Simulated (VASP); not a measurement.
The system is SrCl2.

```xyz
3
Lattice="0.0000 3.4977 3.4977 3.4036 0.0000 3.4977 3.4036 3.4977 0.0000" Properties=species:S:1:pos:R:3 pbc="T T T"
Sr    0.0000    0.0000    0.0000
Cl    1.7018    1.7488    1.7488
Cl    5.1053    5.2465    5.2465
```

This cell differs from its parent crystal: uniaxial x strain -2.7%.

Base run:

```yaml
Program: VASP 6.6.1
Functional: r2SCAN
Potentials_or_basis: VASP PAW PBE potentials, release 64 (Sr_sv, Cl)
Cutoff: 520 eV
k_mesh: 6 × 6 × 6
Occupations: gaussian, width 0.01 eV
Spin: no spin polarisation
```

Its results: band gap on the k mesh 5.85 eV; pressure 1.1 GPa.

Task: The run is repeated on the same cell with these changes: functional from r2SCAN to PBE; occupations from gaussian, width 0.01 eV to fermi-dirac, width 0.02 eV. What comes out?

Result: Band gap on the k mesh 5.27 eV (least direct gap 5.38 eV); pressure 1.9 GPa.

Caveats: the PAW data sets were made with another functional, which shifts forces and pressure a little (at least some runs).

A k mesh can miss the band edges.

Wall time of the runs with 3 atoms in the input: PBE single point, 42 s; r2SCAN single point, 2.3 min. They ran on one MPI rank of AMD EPYC 7R13. Launch command: `mpirun -np 1 vasp_std > vasp.out`. The times give a sense of scale, and aren't a controlled comparison. The hosts were shared, so the times are rough.
